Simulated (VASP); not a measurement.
# TiO (P-6m2) in VASP: a series of runs

Runs on TiO. Level: PBEsol. Tasks: single point.

Everything below comes from runs of VASP 6.6.1. Logs are shortened: lines on timing, memory, paths and dates and some standing lists are left out, and cuts for length are marked.

### Step 1. The cell of the first run

Symmetry: P-6m2, No. 187, hexagonal system. The conventional cell has a = 2.742 Å, b = 2.742 Å, c = 2.458 Å, α = 90.00°, β = 90.00°, γ = 120.00°. Within 2.8 Å of Ti (site symmetry -6m2) lie 6 O at 2.00 Å and 8 Ti at 2.46 to 2.74 Å. O (site symmetry -6m2) has 6 Ti at 2.00 Å and 8 O at 2.46 to 2.74 Å within 2.8 Å.

### Step 2. Single point, PBEsol

File INCAR:

```
SYSTEM = TiO
  PREC = Accurate
  ENCUT = 600
  EDIFF = 1E-6
  ISMEAR = 0
  SIGMA = 0.15
  LREAL = .False.
  LASPH = .True.
  NELM = 120
  ALGO = Normal
  ISIF = 2
  LWAVE = .False.
  LCHARG = .False.
  GGA = PS
  NBANDS = 16
  GGA_COMPAT = .False.
```

File KPOINTS:

```
Automatic mesh
0
Gamma
  18 18 16
  0 0 0
```

File POSCAR:

```
TiO
1.0
    2.7421000000      0.0000000000      0.0000000000
   -1.3710500000      2.3747282597      0.0000000000
    0.0000000000      0.0000000000      2.4585000000
Ti O
1 1
Direct
    0.6666666667      0.3333333333      0.0000000000
    0.0000000000      0.0000000000      0.5000000000
```

Potentials or basis: VASP PAW PBE potentials, release 64 (Ti_sv, O).

Started as:

```
$ cat potpaw_PBE.64/Ti_sv/POTCAR potpaw_PBE.64/O/POTCAR > POTCAR
$ mpirun -np 1 vasp_std > vasp.out
```

OUTCAR:

```text
SYSTEM = TiO
   PREC = Accurate
   ENCUT = 600
   EDIFF = 1E-6
   ISMEAR = 0
   LREAL = .False.
   LASPH = .True.
   NELM = 120
   ISIF = 2
   GGA = PS

 ion  position               nearest neighbor table
   1  0.667  0.333  0.000-   2 2.00   2 2.00   2 2.00   2 2.00   2 2.00   2 2.00
   2  0.000  0.000  0.500-   1 2.00   1 2.00   1 2.00   1 2.00   1 2.00   1 2.00

  LATTYP: Found a hexagonal cell.
 ALAT       =     2.7421000000
 C/A-ratio  =     0.8965756172

  Lattice vectors:

 A1 = (   2.7421000000,   0.0000000000,   0.0000000000)
 A2 = (  -1.3710500000,   2.3747282597,   0.0000000000)
 A3 = (   0.0000000000,   0.0000000000,   2.4585000000)

Analysis of symmetry for initial positions (statically):
=====================================================================
 Subroutine PRICEL returns:
 Original cell was already a primitive cell.

 Routine SETGRP: Setting up the symmetry group for a
 hexagonal supercell.

 Subroutine GETGRP returns: Found 12 space group operations
 (whereof 12 operations were pure point group operations)
 out of a pool of 24 trial point group operations.

The static configuration has the point symmetry D_3h.

Analysis of symmetry for dynamics (positions and initial velocities):
=====================================================================
 Subroutine PRICEL returns:
 Original cell was already a primitive cell.

 Routine SETGRP: Setting up the symmetry group for a
 hexagonal supercell.

 Subroutine GETGRP returns: Found 12 space group operations
 (whereof 12 operations were pure point group operations)
 out of a pool of 24 trial point group operations.

The dynamic configuration has the point symmetry D_3h.

 Subroutine INISYM returns: Found 12 space group operations
 (whereof 12 operations are pure point group operations),
 and found     1 'primitive' translations

----------------------------------------------------------------------------------------

                                     Primitive cell

  volume of cell :      16.0091

  direct lattice vectors                    reciprocal lattice vectors
     2.742100000  0.000000000  0.000000000     0.364684001  0.210550406  0.000000000
    -1.371050000  2.374728260  0.000000000     0.000000000  0.421100813  0.000000000
     0.000000000  0.000000000  2.458500000     0.000000000  0.000000000  0.406752085

  length of vectors
     2.742100000  2.742100000  2.458500000     0.421100813  0.421100813  0.406752085

  position of ions in fractional coordinates (direct lattice)
     0.666666667  0.333333333  0.000000000
[... 75 lines left out ...]
   LASPH  =      T    aspherical Exc in radial PAW
   ENCUT  =  600.0 eV  44.10 Ry    6.64 a.u.   5.48  5.48  4.91*2*pi/ulx,y,z
   NELM   =    120;   NELMIN=  2; NELMDL= -5     # of ELM steps
   EDIFF  = 0.1E-05   stopping-criterion for ELM
   LREAL  =      F    real-space projection
   EDIFFG = 0.1E-04   stopping-criterion for IOM
   NSW    =      0    number of steps for IOM
   IBRION =     -1    ionic relax: 0-MD 1-quasi-New 2-CG
   NFREE  =      0    steps in history (QN), initial steepest desc. (CG)
   ISIF   =      2    stress and relaxation
   ISYM   =      2    0-nonsym 1-usesym 2-fastsym
   POTIM  = 0.5000    time-step for ionic-motion
   TEBEG  =    0.0;   TEEND  =   0.0 temperature during run
   PSTRESS=    0.0 pullay stress
   NELECT =      18.0000    total number of electrons
   NUPDOWN=      -1.0000    fix difference up-down
   EMIN   =  10.00;   EMAX   =-10.00  energy-range for DOS
   EFERMI =   0.00;   METHOD = LEGACY
   ISMEAR =     0;   SIGMA  =   0.15  broadening in eV -4-tet -1-fermi 0-gaus
   EFERMI_NEDOS =   21; number of points for ismear=-14 and -15
   IALGO  =     38    algorithm
   IMIX   =      4    mixing-type and parameters
     AMIX     =   0.40;   BMIX     =  1.00
     AMIX_MAG =   1.60;   BMIX_MAG =  1.00
  volume/ion in A,a.u.               =       8.00        54.02
  Fermi-wavevector in a.u.,A,eV,Ry     =   1.702328  3.216933 39.428595  2.897920
  Thomas-Fermi vector in A             =   2.782118
   LORBIT       =      0    0 simple, 1 ext, 2 COOP (PROOUT), +10 PAW based schemes
   GGA     = PS    functional components
   LHFCALC =     F    Hartree Fock is set to
   AEXX    =    0.0000 exact exchange contribution
   IVDW    =     0    specifies the selected vdW correction
   LEPSILON=     F    determine dielectric tensor
   LRPA    =     F    only Hartree local field effects (RPA)
 non-spin polarized calculation
 Gauss-broadening in eV      SIGMA  =   0.15
  energy-cutoff  :      600.00
  volume of cell :       16.01
 maximum number of plane-waves:       557
 NGX is ok and might be reduce to    24

 number of electron      17.9999994 magnetization

 Free energy of the ion-electron system (eV)
  ---------------------------------------------------
  ext. energy  EPLUGINS =         0.00000000
  ---------------------------------------------------
  free energy    TOTEN  =       -17.99873620 eV

  energy without entropy =      -17.99659912  energy(sigma->0) =      -17.99766766

 E-fermi :  14.0829     XC(G=0): -14.1868

 val. band max:       14.0753560730   @ k =   0.3333   0.3333   0.5000
 cond. band min:      14.1148189448   @ k =   0.0556   0.0000   0.3750
 fundamental gap:      0.0394628718
 Fermi energy:        14.0829418705

 k-point     1 :       0.0000    0.0000    0.0000
  band No.  band energies     occupation
      1     -43.3109      2.00000
      2     -19.1120      2.00000
      3     -19.1120      2.00000
      4     -19.0496      2.00000
      5      -9.2258      2.00000
      6       6.6339      2.00000
[... 433 lines left out ...]
      3     -19.4742      2.00000
      4     -18.8902      2.00000
      5      -7.4644      2.00000
      6       4.0435      2.00000
[... 8 lines left out ...]
     15      28.1789      0.00000
     16      30.7223      0.00000

 [... further k-points ...]
[... 5 lines left out ...]
  --------------------------------------------------------------------------------------
  -------------------------------------------------------------------------------------
  Total        4.2016603      4.2016603     11.6704633      0.0000000     -0.0000000      0.0000000
  in kB      420.4981598    420.4981598   1167.9688414      0.0000000     -0.0000000      0.0000000
  external PRESSURE =     669.6550537 kB  Pullay stress =       0.0000000 kB

 VOLUME and BASIS-vectors are now :
 -----------------------------------------------------------------------------
  energy-cutoff  :      600.00
  volume of cell :       16.01
      direct lattice vectors                 reciprocal lattice vectors
     2.742100000  0.000000000  0.000000000     0.364684001  0.210550406  0.000000000
    -1.371050000  2.374728260  0.000000000     0.000000000  0.421100813  0.000000000
     0.000000000  0.000000000  2.458500000     0.000000000  0.000000000  0.406752085

 POSITION                                       TOTAL-FORCE (eV/Angst)
 -----------------------------------------------------------------------------------
      1.37105      0.79158      0.00000         0.000000     -0.000000      0.000000
      0.00000      0.00000      1.22925        -0.000000      0.000000      0.000000
 -----------------------------------------------------------------------------------
    total drift:                               -0.000000      0.000000      0.000000

  FREE ENERGIE OF THE ION-ELECTRON SYSTEM (eV)
  ---------------------------------------------------
  free  energy   TOTEN  =       -17.9987362026 eV

  energy  without entropy=      -17.9965991216  energy(sigma->0) =      -17.99766766
```

Wall time 75 s (1 thread of Intel Xeon 8481C, shared host); peak memory 0.22 GiB.

Results:

```
Free energy            : -17.9987 eV
Pressure               : 67.0 GPa
Band gap on the k mesh : zero (bands 9 and 10 overlap by 0.31 eV)
```

Stress tensor (GPa, compression positive):
```
 42.05   0.00   0.00
  0.00  42.05   0.00
  0.00   0.00 116.80
```

Caveat: the stress differs along the axes, from 42 to 117 GPa; the PAW data sets were made with another functional, which shifts forces and pressure a little; semilocal functionals often make such compounds metallic where correlation or magnetic order opens a gap, which also shifts bond lengths.

### Step 3. Single point, PBEsol

This run uses another cell than the first one, of 10.11 Å³/atom.

File INCAR:

```
SYSTEM = TiO
ALGO = Normal
EDIFF = 1E-6
ENCUT = 600
GGA = PS
GGA_COMPAT = .False.
ISIF = 2
ISMEAR = 0
LASPH = .True.
LCHARG = .False.
LREAL = .False.
LWAVE = .False.
NBANDS = 16
NELM = 120
PREC = Accurate
SIGMA = 0.15
```

File KPOINTS:

```
k-points
0
Gamma
  18 18 16
  0 0 0
```

File POSCAR:

```
TiO
1.0
    2.8351000000      0.0000000000      0.0000000000
   -1.4175500000      2.4552686223      0.0000000000
    0.0000000000      0.0000000000      2.9055000000
Ti O
1 1
Direct
    0.6666666667      0.3333333333      0.0000000000
    0.0000000000      0.0000000000      0.5000000000
```

Potentials or basis: VASP PAW PBE potentials, release 64 (Ti_sv, O).

Started as:

```
$ cat potpaw_PBE.64/Ti_sv/POTCAR potpaw_PBE.64/O/POTCAR > POTCAR
$ mpirun -np 1 vasp_std > vasp.out
```

Run time: 75 s. Hardware: 1 thread of Intel Xeon 8481C, shared host; peak memory 0.24 GiB.

Results (log left out):

```yaml
Free_energy: -18.6971 eV
Pressure: -15.8 GPa
Band_gap_on_the_k_mesh: zero (bands 9 and 10 overlap by 0.08 eV)
```

Stress tensor (GPa, compression positive):
```
-12.35   0.00   0.00
  0.00 -12.35   0.00
  0.00   0.00 -22.65
```

Levels at points of the mesh, in eV from the Fermi level:
```csv
k point,band 5,band 6,band 7,band 8,band 9,band 10,band 11,band 12,band 13,band 14
"(0.00, 0.00, 0.00)",-21.43,-5.33,-5.24,-5.24,-2.85,1.43,1.51,1.51,1.98,1.98
"(0.50, 0.00, 0.00)",-20.20,-8.63,-6.31,-5.08,-2.32,1.50,1.96,2.57,2.87,5.91
"(0.00, 0.00, 0.50)",-20.34,-8.99,-4.91,-4.91,0.03,0.03,0.56,1.89,1.89,6.54
"(0.50, 0.00, 0.50)",-20.29,-7.66,-7.61,-6.19,-0.82,1.60,2.79,2.84,3.34,7.90
```

Caveat: the stress differs along the axes, from -23 to -12 GPa; the PAW data sets were made with another functional, which shifts forces and pressure a little; semilocal functionals often make such compounds metallic where correlation or magnetic order opens a gap, which also shifts bond lengths.

The gap in the log of VASP goes by the Fermi energy; the results here count the filled bands.